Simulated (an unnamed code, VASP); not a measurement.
NaF in VASP and in the unnamed code

The input INCAR:

```
  PREC = Accurate
  ENCUT = 600
  EDIFF = 1E-7
  ISMEAR = -1
  SIGMA = 0.05
  LREAL = F
  LASPH = T
  NELM = 100
  ALGO = Normal
  ISIF = 3
  LWAVE = F
  LCHARG = F
  GGA = PS
  IBRION = 2
  NSW = 100
  EDIFFG = -0.002
```

KPOINTS

```
Automatic mesh
0
Gamma
  18 18 18
```

The input POSCAR:

```
NaF
1.0
    0.0000000000      2.3200000000      2.3200000000
    2.3200000000      0.0000000000      2.3200000000
    2.3200000000      2.3200000000      0.0000000000
Na F
1 1
Direct
    0.0000000000      0.0000000000      0.0000000000
    0.5000000000      0.5000000000      0.5000000000
```

Input for the unnamed code:

```yaml
crystal:
  lattice:
    - [0.0, 2.32, 2.32]
    - [2.32, 0.0, 2.32]
    - [2.32, 2.32, 0.0]
  atoms:
    - { symbol: Na, position: [0.0, 0.0, 0.0] }
    - { symbol: F, position: [0.5, 0.5, 0.5] }
kpoints:
  mp_grid: { grid: [18, 18, 18] }
scf:
  occupations: { method: fermi_dirac, width: 0.05 }
hamiltonian:
  xc: pbesol
  pseudopotentials: { kind: paw }
relax:
  f_tol: 0.002
  max_steps: 80
  cell: {}
output:
  forces: true
  stress: true
```

Alike in both runs: task relaxation of cell and atoms; functional PBEsol; k mesh 18 × 18 × 18; occupations fermi-dirac, width 0.05 eV; no spin polarisation.

|  | VASP | unnamed code |
| --- | --- | --- |
| version | VASP 6.6.1 | unnamed code |
| potentials or method | VASP PAW PBE potentials, release 64 (Na_pv, F) | PAW with the unnamed code's default frozen-core files, scalar-relativistic |
| plane-wave cutoff (eV) | 600 | 420 |
| valence electrons in the cell | 14 | 16 |

VASP gave:

- relaxed volume (Å³/atom): 12.37
- relaxed length of the cell vector where the two differ most in proportion (Å): 3.271

Question: Estimate the unnamed code's values.

Answer: Relaxed volume (Å³/atom): 12.41; relaxed length of the cell vector where the two differ most in proportion (Å): 3.274.

VASP's potentials were made for PBE, not for PBEsol. VASP's potentials hold 14 valence electrons a cell and the unnamed code's 16, so a difference there can come from the potentials and not from the codes.

Cost of the runs:

|  | VASP | unnamed code |
| --- | --- | --- |
| wall time | not given | 12 s |
| run on | 1 core | 1 thread |
| processor | AMD EPYC 7R13 (Zen 3) | Arm Neoverse V1 |
| launch command | `mpirun -np 1 vasp_std > vasp.out` | `dft run input.yaml --threads 1 --pin off --max-ram 3072MiB --backend cpu --events-out ev --progress --plain --runs-dir out` |

Each time is that of a single run on a shared host, so it is rough. The unnamed code's time covers its whole relaxation, of 4 steps. The unnamed code was a development build. These times show the scale of the cost.
